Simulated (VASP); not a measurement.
# GaCo (Amm2) in VASP: single point with PBEsol

Aim: the single point of GaCo with PBEsol.

Everything below comes from runs of VASP 6.6.1. Logs are shortened: lines on timing, memory, paths and dates and some standing lists are left out, and cuts for length are marked.

**1. The cell of the first run**

The structure is orthorhombic, space group Amm2 (No. 38). The conventional cell has a = 2.883 Å, b = 4.077 Å, c = 4.077 Å, α = 90.00°, β = 90.00°, γ = 90.00°. Within 3.2 Å of Ga (site symmetry mm2) lie 8 Co at 2.42 to 2.58 Å and 6 Ga at 2.88 Å. Co (site symmetry mm2) has 8 Ga at 2.42 to 2.58 Å and 6 Co at 2.88 Å within 3.2 Å.

**2. Single point, PBEsol (atom 2 (Co) moved by (-0.100, +0.000) A along [1 1 0] and z)**

Input file INCAR:

```
SYSTEM = GaCo
ALGO = Fast
EDIFF = 1E-6
ENCUT = 520
GGA = PS
ISIF = 2
ISMEAR = 0
LASPH = .TRUE.
LCHARG = .FALSE.
LREAL = .FALSE.
LWAVE = .FALSE.
NBANDS = 18
NELM = 100
PREC = Accurate
SIGMA = 0.15
```

Input file KPOINTS:

```
k-points
0
G
  16 16 16
  0 0 0
```

Input file POSCAR:

```
GaCo
1.0
    2.8831000000      0.0000000000      0.0000000000
    0.0000000000      2.8831000000      0.0000000000
    0.0000000000      0.0000000000      2.8831000000
Ga Co
1 1
Direct
    0.5000000000      0.5000000000      0.5000000000
   -0.0245259194     -0.0245259194      0.0000000000
```

Potentials or basis: VASP PAW PBE potentials, release 64 (Ga_d, Co).

Launch:

```sh
> cat potpaw_PBE.64/Ga_d/POTCAR potpaw_PBE.64/Co/POTCAR > POTCAR
> mpirun -np 1 vasp_std > vasp.out
```

OUTCAR:

```text
SYSTEM = GaCo
   EDIFF = 1E-6
   ENCUT = 520
   GGA = PS
   ISIF = 2
   ISMEAR = 0
   LASPH = .TRUE.
   LREAL = .FALSE.
   NELM = 100
   PREC = Accurate

 ion  position               nearest neighbor table
   1  0.500  0.500  0.500-   2 2.42   2 2.42   2 2.50   2 2.50   2 2.50   2 2.50   2 2.58   2 2.58

   2  0.975  0.975  0.000-   1 2.42   1 2.42   1 2.50   1 2.50   1 2.50   1 2.50   1 2.58   1 2.58

  LATTYP: Found a simple cubic cell.
 ALAT       =     2.8831000000

  Lattice vectors:

 A1 = (   2.8831000000,   0.0000000000,   0.0000000000)
 A2 = (   0.0000000000,   2.8831000000,   0.0000000000)
 A3 = (   0.0000000000,   0.0000000000,   2.8831000000)

Analysis of symmetry for initial positions (statically):
=====================================================================
 Subroutine PRICEL returns:
 Original cell was already a primitive cell.

 Routine SETGRP: Setting up the symmetry group for a
 simple cubic supercell.

 Subroutine GETGRP returns: Found  4 space group operations
 (whereof  4 operations were pure point group operations)
 out of a pool of 48 trial point group operations.

The static configuration has the point symmetry C_2v.

Analysis of symmetry for dynamics (positions and initial velocities):
=====================================================================
 Subroutine PRICEL returns:
 Original cell was already a primitive cell.

 Routine SETGRP: Setting up the symmetry group for a
 simple cubic supercell.

 Subroutine GETGRP returns: Found  4 space group operations
 (whereof  4 operations were pure point group operations)
 out of a pool of 48 trial point group operations.

The dynamic configuration has the point symmetry C_2v.

 Subroutine INISYM returns: Found  4 space group operations
 (whereof  4 operations are pure point group operations),
 and found     1 'primitive' translations

----------------------------------------------------------------------------------------

                                     Primitive cell

  volume of cell :      23.9651

  direct lattice vectors                    reciprocal lattice vectors
     2.883100000  0.000000000  0.000000000     0.346848878  0.000000000  0.000000000
     0.000000000  2.883100000  0.000000000     0.000000000  0.346848878  0.000000000
     0.000000000  0.000000000  2.883100000     0.000000000  0.000000000  0.346848878

  length of vectors
     2.883100000  2.883100000  2.883100000     0.346848878  0.346848878  0.346848878

  position of ions in fractional coordinates (direct lattice)
     0.500000000  0.500000000  0.500000000
     0.975474081  0.975474081  0.000000000

  ion indices of the primitive-cell ions
   primitive index   ion index
                 1           1
                 2           2

----------------------------------------------------------------------------------------

 KPOINTS: k-points

Automatic generation of k-mesh.
 Grid dimensions read from file:
 generate k-points for:   16   16   16

 Generating k-lattice:

  Cartesian coordinates                     Fractional coordinates (reciprocal lattice)
     0.021678055  0.000000000  0.000000000     0.062500000  0.000000000  0.000000000
     0.000000000  0.021678055  0.000000000     0.000000000  0.062500000  0.000000000
     0.000000000  0.000000000  0.021678055     0.000000000  0.000000000  0.062500000

  Length of vectors
     0.021678055  0.021678055  0.021678055

  Shift w.r.t. Gamma in fractional coordinates (k-lattice)
     0.000000000  0.000000000  0.000000000

 Subroutine IBZKPT returns following result:
 ===========================================

 Found    657 irreducible k-points:

 Following reciprocal coordinates:
            Coordinates               Weight
  0.000000  0.000000  0.000000      1.000000
  0.062500  0.000000  0.000000      4.000000
  0.000000  0.000000  0.062500      2.000000
  0.125000  0.000000  0.000000      4.000000
  0.000000  0.000000  0.125000      2.000000
  0.187500  0.000000  0.000000      4.000000
[... 16 lines left out ...]
  0.062500  0.000000  0.125000      8.000000
 -0.062500  0.125000  0.000000      4.000000
 [... further k-points ...]
   k-points           NKPTS =    657   k-points in BZ     NKDIM =    657   number of bands    NBANDS=     18
   number of dos      NEDOS =    301   number of ions     NIONS =      2
   total plane-waves  NPLWV =  13824
   dimension x,y,z NGX =    24 NGY =   24 NGZ =   24
   dimension x,y,z NGXF=    48 NGYF=   48 NGZF=   48
   ions per type =               1   1
   NGX,Y,Z   is equivalent  to a cutoff of  13.84, 13.84, 13.84 a.u.
   NGXF,Y,Z  is equivalent  to a cutoff of  27.68, 27.68, 27.68 a.u.
 SYSTEM =  GaCo
   PREC   = accura    normal or accurate (medium, high low for compatibility)
   ISTART =      0    job   : 0-new  1-cont  2-samecut
   ICHARG =      2    charge: 1-file 2-atom 10-const
   ISPIN  =      1    spin polarized calculation?
   LNONCOLLINEAR =      F non collinear calculations
   LSORBIT =      F    spin-orbit coupling
   LASPH  =      T    aspherical Exc in radial PAW
   ENCUT  =  520.0 eV  38.22 Ry    6.18 a.u.   5.36  5.36  5.36*2*pi/ulx,y,z
   NELM   =    100;   NELMIN=  2; NELMDL= -5     # of ELM steps
   EDIFF  = 0.1E-05   stopping-criterion for ELM
   LREAL  =      F    real-space projection
   EDIFFG = 0.1E-04   stopping-criterion for IOM
   NSW    =      0    number of steps for IOM
   IBRION =     -1    ionic relax: 0-MD 1-quasi-New 2-CG
   NFREE  =      0    steps in history (QN), initial steepest desc. (CG)
   ISIF   =      2    stress and relaxation
   ISYM   =      2    0-nonsym 1-usesym 2-fastsym
   POTIM  = 0.5000    time-step for ionic-motion
   TEBEG  =    0.0;   TEEND  =   0.0 temperature during run
   PSTRESS=    0.0 pullay stress
   NELECT =      22.0000    total number of electrons
   NUPDOWN=      -1.0000    fix difference up-down
   EMIN   =  10.00;   EMAX   =-10.00  energy-range for DOS
   EFERMI =   0.00;   METHOD = LEGACY
   ISMEAR =     0;   SIGMA  =   0.15  broadening in eV -4-tet -1-fermi 0-gaus
   EFERMI_NEDOS =   21; number of points for ismear=-14 and -15
   IALGO  =     68    algorithm
   IMIX   =      4    mixing-type and parameters
     AMIX     =   0.40;   BMIX     =  1.00
     AMIX_MAG =   1.60;   BMIX_MAG =  1.00
  volume/ion in A,a.u.               =      11.98        80.86
  Fermi-wavevector in a.u.,A,eV,Ry     =   1.591070  3.006687 34.443210  2.531504
  Thomas-Fermi vector in A             =   2.689667
   LORBIT       =      0    0 simple, 1 ext, 2 COOP (PROOUT), +10 PAW based schemes
   GGA     = PS    functional components
   LHFCALC =     F    Hartree Fock is set to
   AEXX    =    0.0000 exact exchange contribution
   IVDW    =     0    specifies the selected vdW correction
   LEPSILON=     F    determine dielectric tensor
   LRPA    =     F    only Hartree local field effects (RPA)
 non-spin polarized calculation
 RMM-DIIS sequential band-by-band and
 Gauss-broadening in eV      SIGMA  =   0.15
  energy-cutoff  :      520.00
  volume of cell :       23.97
 maximum number of plane-waves:       662
 NGX is ok and might be reduce to    24
   NGX = 11   NGY = 11   NGZ = 11

 number of electron      22.0000019 magnetization

 Free energy of the ion-electron system (eV)
  ---------------------------------------------------
  ext. energy  EPLUGINS =         0.00000000
  ---------------------------------------------------
  free energy    TOTEN  =       -11.72487201 eV

  energy without entropy =      -11.71011906  energy(sigma->0) =      -11.71749554

 E-fermi :   9.5224     XC(G=0): -13.3150

 val. band max:        9.5162150918   @ k =   0.0000   0.5000   0.3125
 cond. band min:       9.5241131348   @ k =  -0.4375   0.1250   0.4375
 fundamental gap:      0.0078980430
 Fermi energy:         9.5223953139

 k-point     1 :       0.0000    0.0000    0.0000
  band No.  band energies     occupation
      1      -5.5469      2.00000
      2      -5.5469      2.00000
      3      -5.2059      2.00000
      4      -5.2021      2.00000
      5      -5.1999      2.00000
      6      -2.5130      2.00000
[... 10 lines left out ...]
     17      21.8701      0.00000
     18      32.3552      0.00000

 k-point     2 :       0.0625    0.0000    0.0000
  band No.  band energies     occupation
      1      -5.5448      2.00000
      2      -5.5365      2.00000
      3      -5.2081      2.00000
      4      -5.2059      2.00000
      5      -5.2006      2.00000
      6      -2.4395      2.00000
[... 10 lines left out ...]
     17      22.2575      0.00000
     18      31.7671      0.00000

 k-point     3 :       0.0000    0.0000    0.0625
  band No.  band energies     occupation
      1      -5.5449      2.00000
      2      -5.5364      2.00000
      3      -5.2097      2.00000
      4      -5.2037      2.00000
      5      -5.2013      2.00000
      6      -2.4394      2.00000
[... 10 lines left out ...]
     17      22.2761      0.00000
     18      31.8989      0.00000

 k-point     4 :       0.1250    0.0000    0.0000
  band No.  band energies     occupation
      1      -5.5390      2.00000
      2      -5.5073      2.00000
      3      -5.2179      2.00000
      4      -5.2168      2.00000
      5      -5.1992      2.00000
      6      -2.2187      2.00000
[... 10 lines left out ...]
     17      23.7345      0.00000
     18      30.6228      0.00000

 k-point     5 :       0.0000    0.0000    0.1250
  band No.  band energies     occupation
      1      -5.5391      2.00000
      2      -5.5071      2.00000
      3      -5.2204      2.00000
      4      -5.2146      2.00000
      5      -5.1990      2.00000
      6      -2.2186      2.00000
[... 10 lines left out ...]
     17      23.7673      0.00000
     18      30.3785      0.00000

 k-point     6 :       0.1875    0.0000    0.0000
  band No.  band energies     occupation
      1      -5.5302      2.00000
      2      -5.4647      2.00000
      3      -5.2337      2.00000
      4      -5.2329      2.00000
      5      -5.1959      2.00000
      6      -1.8507      2.00000
[... 10 lines left out ...]
     17      25.8715      0.00000
     18      29.0170      0.00000

 k-point     7 :       0.0000    0.0000    0.1875
  band No.  band energies     occupation
      1      -5.5305      2.00000
      2      -5.4643      2.00000
      3      -5.2363      2.00000
      4      -5.2310      2.00000
      5      -5.1956      2.00000
      6      -1.8505      2.00000
[... 10 lines left out ...]
     17      25.9077      0.00000
     18      29.0465      0.00000

 k-point     8 :       0.2500    0.0000    0.0000
  band No.  band energies     occupation
      1      -5.5199      2.00000
      2      -5.4161      2.00000
      3      -5.2525      2.00000
      4      -5.2520      2.00000
      5      -5.1918      2.00000
      6      -1.3373      2.00000
[... 10 lines left out ...]
     17      27.3195      0.00000
     18      27.5441      0.00000
[... 229 lines left out ...]
     17      22.5351      0.00000
     18      30.6619      0.00000

 k-point    20 :      -0.0625    0.0625    0.0000
  band No.  band energies     occupation
      1      -5.5387      2.00000
      2      -5.5302      2.00000
      3      -5.2101      2.00000
      4      -5.2101      2.00000
      5      -5.2017      2.00000
      6      -2.3660      2.00000
[... 10 lines left out ...]
     17      22.5270      0.00000
     18      30.6490      0.00000

 k-point    21 :       0.1250    0.0625    0.0000
  band No.  band energies     occupation
      1      -5.5314      2.00000
      2      -5.5022      2.00000
      3      -5.2216      2.00000
      4      -5.2168      2.00000
      5      -5.2036      2.00000
      6      -2.1455      2.00000
[... 10 lines left out ...]
     17      23.8149      0.00000
     18      29.0216      0.00000

 k-point    22 :       0.0000    0.1250    0.0625
  band No.  band energies     occupation
      1      -5.5314      2.00000
      2      -5.5023      2.00000
      3      -5.2228      2.00000
      4      -5.2165      2.00000
      5      -5.2029      2.00000
      6      -2.1455      2.00000
[... 10 lines left out ...]
     17      23.8291      0.00000
     18      28.9881      0.00000

 k-point    23 :       0.0625    0.0000    0.1250
  band No.  band energies     occupation
      1      -5.5315      2.00000
      2      -5.5020      2.00000
      3      -5.2236      2.00000
      4      -5.2159      2.00000
      5      -5.2027      2.00000
      6      -2.1454      2.00000
[... 10 lines left out ...]
     17      23.8593      0.00000
     18      28.9885      0.00000

 k-point    24 :      -0.0625    0.1250    0.0000
  band No.  band energies     occupation
      1      -5.5314      2.00000
      2      -5.5023      2.00000
      3      -5.2217      2.00000
      4      -5.2186      2.00000
      5      -5.2019      2.00000
      6      -2.1455      2.00000
[... 10 lines left out ...]
     17      23.8355      0.00000
     18      28.9692      0.00000

 [... further k-points ...]
[... 5 lines left out ...]
  --------------------------------------------------------------------------------------
  -------------------------------------------------------------------------------------
  Total       -1.0786839     -1.0786839     -1.0292115      0.1305711      0.0000000      0.0000000
  in kB      -72.1150076    -72.1150076    -68.8075475      8.7292824      0.0000000      0.0000000
  external PRESSURE =     -71.0125209 kB  Pullay stress =       0.0000000 kB

 VOLUME and BASIS-vectors are now :
 -----------------------------------------------------------------------------
  energy-cutoff  :      520.00
  volume of cell :       23.97
      direct lattice vectors                 reciprocal lattice vectors
     2.883100000  0.000000000  0.000000000     0.346848878  0.000000000  0.000000000
     0.000000000  2.883100000  0.000000000     0.000000000  0.346848878  0.000000000
     0.000000000  0.000000000  2.883100000     0.000000000  0.000000000  0.346848878

 POSITION                                       TOTAL-FORCE (eV/Angst)
 -----------------------------------------------------------------------------------
      1.44155      1.44155      1.44155        -0.410046     -0.410046      0.000000
      2.81239      2.81239      0.00000         0.410046      0.410046      0.000000
 -----------------------------------------------------------------------------------
    total drift:                                0.000405      0.000405     -0.000005

  FREE ENERGIE OF THE ION-ELECTRON SYSTEM (eV)
  ---------------------------------------------------
  free  energy   TOTEN  =       -11.7248720129 eV

  energy  without entropy=      -11.7101190573  energy(sigma->0) =      -11.71749554
```

It took 5 min on 1 thread of AMD EPYC 7R13 (Zen 3), shared host; peak memory 0.36 GiB.

What came out:

| Item | Value |
| --- | --- |
| Free energy | -11.7249 eV |
| Pressure | -7.1 GPa |
| Largest force | 0.580 eV/Å |
| Band gap on the k mesh | zero (bands 11 and 12 overlap by 1.52 eV) |

Forces on the atoms (eV/Å):
```
Ga  -0.410 -0.410  0.000
Co   0.410  0.410  0.000
```

Caveat: the cell differs from its parent crystal (atom 2 (Co) moved by (-0.100, +0.000) A along [1 1 0] and z); the cell stands under tension; the PAW data sets were made with another functional, which shifts forces and pressure a little; the run has no spin polarisation.
